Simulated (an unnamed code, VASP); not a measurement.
BN: VASP beside the unnamed code

```
B N
1.0
     0.00000    1.78994    1.78994
     1.78994    0.00000    1.78994
     1.78994    1.78994    0.00000
B N
1 1
Direct
  0.00000 0.00000 0.00000
  0.25000 0.25000 0.25000
```

Alike in both runs: functional LDA; k mesh 12 × 12 × 12; occupations gaussian, width 0.02 eV; no spin polarisation.

The unnamed code relaxed the structure, and its values are those at the end. VASP's run is a single point on that final structure, the one shown.

|  | VASP | unnamed code |
| --- | --- | --- |
| version | VASP 6.6.1 | unnamed code |
| potentials or method | VASP PAW LDA potentials, release 64 (B, N), cutoff 520 eV | scalar-relativistic, plane waves, PAW |
| valence electrons in the cell | 8 | 8 |

The unnamed code gave:

| Quantity | Value |
| --- | --- |
| gap on the k mesh at the Fermi level (eV) | 4.39 |
| least direct gap on the mesh (eV) | 8.83 |
| pressure (GPa) | 0.0 |

Question: Estimate VASP's values.

Answer: gap on the k mesh at the Fermi level (eV): 4.38; least direct gap on the mesh (eV): 8.82; pressure (GPa): 1.2.

LDA's correlation is that of Perdew and Zunger in VASP and of Perdew and Wang (1992) in the unnamed code.

Time and hardware:

- unnamed code: 1.3 s of wall time on 2 threads of an AMD EPYC 7R43 (Zen 3), started by `dft run input.yaml --threads 2 --pin off --max-ram 6144MiB --backend cpu --events-out ev --progress --plain --runs-dir out`.

Each time is that of a single run on a shared host, so it is rough. The unnamed code's time covers its whole relaxation, of 2 steps. The unnamed code was a development build. These times show the scale of the cost.
